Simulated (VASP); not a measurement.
# CdTe6: single point with PBE

Crystal: CdTe6.

```
Cd Te
1.0
    -4.27142    4.27142    4.30842
     4.27142   -4.27142    4.30842
     4.27142    4.27142   -4.30842
Cd Te
1 6
Direct
  0.00000 0.00000 0.00000
  0.00000 0.65726 0.65726
  0.00000 0.34274 0.34274
  0.65613 0.65613 0.00000
  0.34387 0.34387 0.00000
  0.65726 0.00000 0.65726
  0.34274 0.00000 0.34274
```

The cell was generated, and may not be a known phase.

- Program: VASP 6.6.1
- Task: single point
- Functional: PBE
- Potentials or basis: VASP PAW PBE potentials, release 64 (Cd, Te)
- Cutoff: 500 eV
- k mesh: 3 × 3 × 3
- Occupations: gaussian, width 0.2 eV
- Spin: no spin polarisation
- Dipole correction: no
- Further INCAR settings: ALGO = Normal; EDIFF = 1e-06; NBANDS = 33

```json
{
  "Pressure": "0.0 GPa",
  "Largest force": "0.018 eV/Å",
  "Band gap on the k mesh": "zero (bands 24 and 25 overlap by 0.68 eV)"
}
```

Forces in eV/Å, atoms in the order of the input:
```
Cd   0.000  0.000  0.000
Te   0.018  0.000  0.000
Te  -0.018  0.000  0.000
Te   0.000  0.000 -0.011
Te   0.000  0.000  0.011
Te   0.000  0.018  0.000
Te   0.000 -0.018  0.000
```

Stress tensor (GPa, compression positive):
```
 0.14  0.00  0.00
 0.00  0.14  0.00
 0.00  0.00 -0.17
```

Levels at points of the mesh, in eV from the Fermi level:
```csv
k point,band 21,band 22,band 23,band 24,band 25,band 26
"(0.00, 0.00, 0.00)",-1.12,-1.11,-1.11,0.80,0.80,0.81
```

It took 3 min on 1 thread of Intel(R) Xeon(R) Processor (Emerald Rapids), on a shared host, peak memory 0.41 GiB.

Caveat: semilocal functionals underestimate gaps, and a narrow one can read as zero; spin-orbit coupling is left out, which moves the levels of the heavy elements.
